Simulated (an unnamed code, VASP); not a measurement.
## One calculation of InGa15As16, two programs

```
CELL_PARAMETERS angstrom
5.68712 -5.68712 -5.68712
-5.68712 -5.68712 5.68712
-5.68712 5.68712 -5.68712
ATOMIC_POSITIONS crystal
In 0.75000 0.00000 0.25000
Ga 0.75000 0.25240 0.99808
Ga 0.75000 0.50000 0.75000
Ga 0.49808 0.00000 0.50240
Ga 0.75000 0.74808 0.50240
Ga 0.49808 0.25240 0.25000
Ga 0.49760 0.49568 0.99760
Ga 0.25000 0.00000 0.75000
Ga 0.49760 0.74760 0.74568
Ga 0.25432 0.25192 0.50192
Ga 0.25000 0.50000 0.25000
Ga 0.00240 0.00000 0.99808
Ga 0.24568 0.74760 0.99760
Ga 0.00192 0.25192 0.75432
Ga 0.00192 0.50432 0.50192
Ga 0.00240 0.74808 0.25000
As 0.48589 0.73589 0.98589
As 0.49926 0.00000 0.75149
As 0.50224 0.25074 0.50074
As 0.25149 0.74926 0.25000
As 0.49926 0.50149 0.25000
As 0.25149 0.00000 0.99926
As 0.24851 0.24776 0.74851
As 0.00074 0.75224 0.50074
As 0.24851 0.49851 0.49776
As 0.01411 0.00000 0.25000
As 0.00074 0.25074 0.00224
As 0.75000 0.74926 0.75149
As 0.99776 0.49851 0.74851
As 0.75000 0.00000 0.51411
As 0.75000 0.26411 0.25000
As 0.75000 0.50149 0.99926
```

Alike in both runs: functional PBEsol; k mesh 4 × 4 × 4; occupations gaussian, width 0.1 eV; no spin polarisation.

The unnamed code relaxed the structure, and its values are those at the end. VASP's run is a single point on that final structure, the one shown.

|  | VASP | unnamed code |
| --- | --- | --- |
| version | VASP 6.6.1 | unnamed code |
| potentials or method | VASP PAW PBE potentials, release 64 (In_d, Ga_d, As) | scalar-relativistic, plane waves, PAW |
| plane-wave cutoff (eV) | 500 | 420 |
| valence electrons in the cell | 288 | 448 |

|  | VASP | unnamed code | unnamed code less VASP |
| --- | --- | --- | --- |
| gap on the k mesh at the Fermi level (eV) | 0.34 | 0.33 | -0.013 |
| least direct gap on the mesh (eV) | 0.34 | 0.33 | -0.013 |
| pressure (GPa) | 0.1 | -0.1 | -0.13 |
| rms of the force components (eV/Å) | 0.013 | 0.013 | -0.0004 |

VASP's potentials were made for PBE, not for PBEsol. The functional is the same, so the differences come from potentials, cutoffs and numerics. VASP's potentials hold 288 valence electrons a cell and the unnamed code's 448, so a difference there can come from the potentials and not from the codes.

Cost of the runs:

|  | unnamed code | VASP |
| --- | --- | --- |
| wall time | 35 s | not given |
| run on | 8 threads | 4 cores (one MPI rank each) |
| processor | AMD EPYC 9R45 (Zen 5) | AMD EPYC 7R43 (Zen 3) |
| launch command | `dft run input.yaml --threads 8 --pin off --max-ram 22528MiB --backend cpu --events-out ev --progress --plain --runs-dir out` | `mpirun -np 4 vasp_std > vasp.out` |

Each run was timed once on a shared host, so it is rough. The unnamed code's time covers its whole relaxation, of 4 steps. The unnamed code was a development build. These times show the scale of the cost.
